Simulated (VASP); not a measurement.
Input of a VASP 6.6.1 run:

POSCAR

```
Al16CN16
1.0
    6.2595139100      0.0000000600      0.0000000000
   -3.1297570100      5.4208980300      0.0000000000
    0.0000000000      0.0000000000     10.0348065900
Al N C
16 16 1
Direct
    0.3398647100      0.1640901600      0.2436622000
    0.2030708300      0.3504506800      0.5101852900
    0.3338102600      0.1551237600      0.7538398200
    0.1713851300      0.3280622700      0.9891572700
    0.3402838700      0.6602017200      0.2422015000
    0.1709466900      0.8242656600      0.4962474000
    0.3407746300      0.6651403800      0.7510140600
    0.1710291100      0.8273103000      1.0000137500
    0.8400269600      0.1632902700      0.2183359100
    0.6608281200      0.3505434000      0.5120492200
    0.8381544200      0.1630113000      0.7291791800
    0.6701074100      0.3281307400      0.9894421200
    0.8357614200      0.6605760600      0.2427307300
    0.6619299400      0.8006786500      0.4988223800
    0.8412169200      0.6649121600      0.7517512600
    0.6712435100      0.8279522700      0.9900748400
    0.3378261800      0.1649872200      0.4373821300
    0.1795317700      0.3299017700      0.1783004300
    0.3327580000      0.1562650300      0.9391798900
    0.1893277600      0.3347638600      0.6972222900
    0.3362426800      0.6591020500      0.4328552100
    0.1730819600      0.8272740300      0.1890188800
    0.3355262300      0.6649086000      0.9368642900
    0.1725484700      0.8256256600      0.6856904500
    0.8622717000      0.2195625100      0.5235748800
    0.6693376900      0.3295197600      0.1790780500
    0.8360083700      0.1624245600      0.9303506100
    0.6607090500      0.3338220600      0.6988429900
    0.8391919700      0.6562423000      0.4336216200
    0.6694345000      0.8206543600      0.1765990300
    0.8412945500      0.6654207600      0.9375964100
    0.6688296600      0.8162411200      0.6883588800
   -0.1842712700      0.1042639300      0.4054080400
```

The input INCAR.step1:

```
SYSTEM = Al16CN16
  ALGO = Normal
  EDIFF = 1E-5
  ENCUT = 520
  GGA = PE
  GGA_COMPAT = .FALSE.
  ISIF = 2
  ISMEAR = -1
  ISYM = -1
  LASPH = .TRUE.
  LCHARG = .FALSE.
  LREAL = Auto
  LWAVE = .TRUE.
  NBANDS = 88
  NELM = 120
  PREC = Accurate
  SIGMA = 0.01
```

The input INCAR.step2:

```
SYSTEM = Al16CN16
  ALGO = Normal
  EDIFF = 1E-6
  ENCUT = 520
  GGA = PE
  GGA_COMPAT = .FALSE.
  HFSCREEN = 0.2079
  ISIF = 2
  ISMEAR = -1
  ISTART = 1
  ISYM = -1
  LASPH = .TRUE.
  LCHARG = .FALSE.
  LHFCALC = .TRUE.
  LREAL = Auto
  LWAVE = .FALSE.
  NBANDS = 88
  NELM = 120
  PREC = Accurate
  PRECFOCK = Fast
  SIGMA = 0.01
```

KPOINTS

```
explicit points
1
Reciprocal
  0.25000000   0.25000000   0.25000000 1
```

Potentials or basis: VASP PAW PBE potentials, release 64 (Al, N, C).

The run is started by

```console
$ cat potpaw_PBE.64/Al/POTCAR potpaw_PBE.64/N/POTCAR potpaw_PBE.64/C/POTCAR > POTCAR
$ cp INCAR.step1 INCAR
$ mpirun -np 1 vasp_std > vasp.out
$ cp INCAR.step2 INCAR
$ mpirun -np 1 vasp_std > vasp.out
```

Task: Predict the largest force.

Result: 0.639 eV/Å.

Task: Predict the band gap on the k mesh.

Result: 1.78 eV.

Task: Predict the pressure.

Result: 1.5 GPa.

Forces in eV/Å, atoms in the order of the input:
```
Al   0.001  0.007 -0.038
Al  -0.028  0.013  0.143
Al  -0.003  0.101  0.038
Al   0.017 -0.007  0.007
Al  -0.014  0.001 -0.013
Al   0.005 -0.009  0.027
Al   0.024 -0.054  0.042
Al  -0.001  0.004 -0.001
Al  -0.012  0.016 -0.120
Al   0.103  0.000  0.117
Al  -0.012  0.037 -0.020
Al  -0.007 -0.005  0.006
Al   0.011 -0.012 -0.011
Al   0.028  0.000  0.049
Al  -0.045 -0.056  0.041
Al   0.005 -0.012  0.012
N   -0.015  0.056  0.017
N   -0.062 -0.036  0.014
N    0.004  0.014 -0.028
N    0.027  0.009 -0.083
N    0.048 -0.016  0.078
N    0.004 -0.008 -0.033
N    0.014  0.013 -0.027
N    0.004 -0.005 -0.018
N   -0.040 -0.170 -0.614
N    0.071 -0.028  0.000
N    0.002  0.003  0.075
N   -0.004  0.007 -0.078
N   -0.080 -0.018  0.055
N    0.008  0.049  0.009
N   -0.021  0.010 -0.029
N    0.006  0.009 -0.076
C   -0.036  0.087  0.461
```

Caveat: the PAW data sets were made with another functional, which shifts forces and pressure a little.

Cost: the HSE06 single point behind this (33 atoms in its input) took 9.6 min (wall time) on one MPI rank of Intel Xeon 8259CL. The host was shared, so the time is rough.
